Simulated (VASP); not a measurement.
Input of a VASP 6.6.1 run:

File INCAR:

```
PREC = Accurate ; ENCUT = 500
EDIFF = 1E-6 ; ISMEAR = 0
SIGMA = 0.01 ; LREAL = F
LASPH = T ; NELM = 120
ALGO = Normal ; ISIF = 2
LWAVE = F ; LCHARG = F
GGA = PE ; NBANDS = 15
GGA_COMPAT = F
```

File KPOINTS:

```
Automatic mesh
0
Gamma
  4 4 4
```

The input POSCAR:

```
CaSe
1.0
    0.0000000000      2.9702381052      2.9702381052
    2.9702381052      0.0000000000      2.9702381052
    2.9702381052      2.9702381052      0.0000000000
Ca Se
1 1
Direct
    0.0000000000      0.0000000000      0.0000000000
    0.5000000000      0.5000000000      0.5000000000
```

Potentials or basis: VASP PAW PBE potentials, release 64 (Ca_sv, Se).

Launch:

```sh
$ cat potpaw_PBE.64/Ca_sv/POTCAR potpaw_PBE.64/Se/POTCAR > POTCAR
$ mpirun -np 1 vasp_std > vasp.out
```

Q: Predict the band gap on the k mesh.

A: 2.04 eV (least direct gap 2.97 eV).

Q: What does it give for the pressure?

A: 0.7 GPa.

Caveat: the k points lie up to 0.46 Å⁻¹ apart. A k mesh can miss the band edges.

The PBE single point behind this (2 atoms in its input) took 7 s of wall time on one MPI rank of Intel Xeon Platinum 8259CL (Skylake/Cascade Lake). The host was shared with other jobs.
